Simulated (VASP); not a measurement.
A run of VASP 6.6.1 is set up as follows.

The input INCAR:

```
SYSTEM = AgCl
  PREC = Accurate
  ENCUT = 520
  EDIFF = 1E-6
  ISMEAR = 0
  SIGMA = 0.05
  LREAL = .FALSE.
  LASPH = .TRUE.
  NELM = 80
  ALGO = Normal
  ISIF = 2
  LWAVE = .FALSE.
  LCHARG = .FALSE.
  GGA = PE
  NBANDS = 16
```

Contents of KPOINTS:

```
regular mesh
0
G
  8 8 8
  0 0 0
```

The input POSCAR:

```
AgCl
1.0
    0.0000000000      2.9182637648      2.8060228508
    2.9182637648      0.0000000000      2.8060228508
    2.9182637648      2.9182637648      0.0000000000
Ag Cl
1 1
Direct
    0.4775480680      0.5224519320      0.5224519320
    0.0683173339     -0.0683173339     -0.0683173339
```

Potentials or basis: VASP PAW PBE potentials, release 64 (Ag, Cl).

Command:

```bash
$ cat potpaw_PBE.64/Ag/POTCAR potpaw_PBE.64/Cl/POTCAR > POTCAR
$ mpirun -np 1 vasp_std > vasp.out
```

Q: Predict the band gap on the k mesh.

A: 1.19 eV (least direct gap 1.57 eV).

Q: Estimate the largest force.

A: 0.874 eV/Å.

Q: Predict the pressure.

A: 0.7 GPa.

Stress tensor (GPa, compression positive):
```
 6.31  0.00  0.00
 0.00 -2.07  0.00
 0.00  0.00 -2.07
```

Caveat: the cell differs from its parent crystal (atoms displaced along a vibrational mode, the cell strained); the stress differs along the axes, from -2 to 6 GPa. A k mesh can miss the band edges.

The PBE single point behind this (2 atoms in its input) took 39 s on one MPI rank of Intel Xeon Platinum 8488C (Sapphire Rapids). The host was shared with other jobs.
